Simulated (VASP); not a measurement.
Wanted: the native input for a VASP 6.6.1 run.

```yaml
Task: single point
Functional: PBEsol
Potentials_or_basis: VASP PAW PBE potentials, release 64 (Sb)
Cutoff: 500 eV
k_mesh: 14 × 14 × 14
Occupations: fermi-dirac, width 0.05 eV
Spin: no spin polarisation
Dipole_correction: no
Further_INCAR_settings: ALGO = Normal; EDIFF = 1e-06; NBANDS = 8
```

The structure of Sb lies in POSCAR:

```
Sb
1.0
    2.4619456936      0.0000000000      0.0000000000
    0.0000000000      2.4619456936      0.0000000000
    0.0000000000      0.0000000000      2.4619456936
Sb
1
Direct
    0.0000000000      0.0000000000      0.0000000000
```

This isn't the form of Sb at room conditions, which is rhombohedral.

The input as run:

INCAR

```
PREC = Accurate
ENCUT = 500
EDIFF = 1E-6
ISMEAR = -1
SIGMA = 0.05
LREAL = F
LASPH = T
NELM = 120
ALGO = Normal
ISIF = 2
LWAVE = F
LCHARG = T
GGA = PS
LELF = T
LVHAR = T
NBANDS = 8
GGA_COMPAT = F
```

KPOINTS

```
Automatic mesh
0
Gamma
  14 14 14
```

Potentials or basis: VASP PAW PBE potentials, release 64 (Sb).

Command:

```console
$ cat potpaw_PBE.64/Sb/POTCAR > POTCAR
$ mpirun -np 1 vasp_std > vasp.out
```

Results of the run:

```
Pressure               : 189.6 GPa
Band gap on the k mesh : zero (an odd number of electrons rules out a gap without spin polarisation)
```

Caveat: the cell stands under pressure; the PAW data sets were made with another functional, which shifts forces and pressure a little; spin-orbit coupling is left out, which moves the levels of the heavy elements; an odd number of electrons without spin polarisation forces a metal; a magnetic or distorted state may lie lower.

Wall time 18 s on 1 thread of Intel Xeon 8259CL (shared host), peak memory 0.13 GiB.
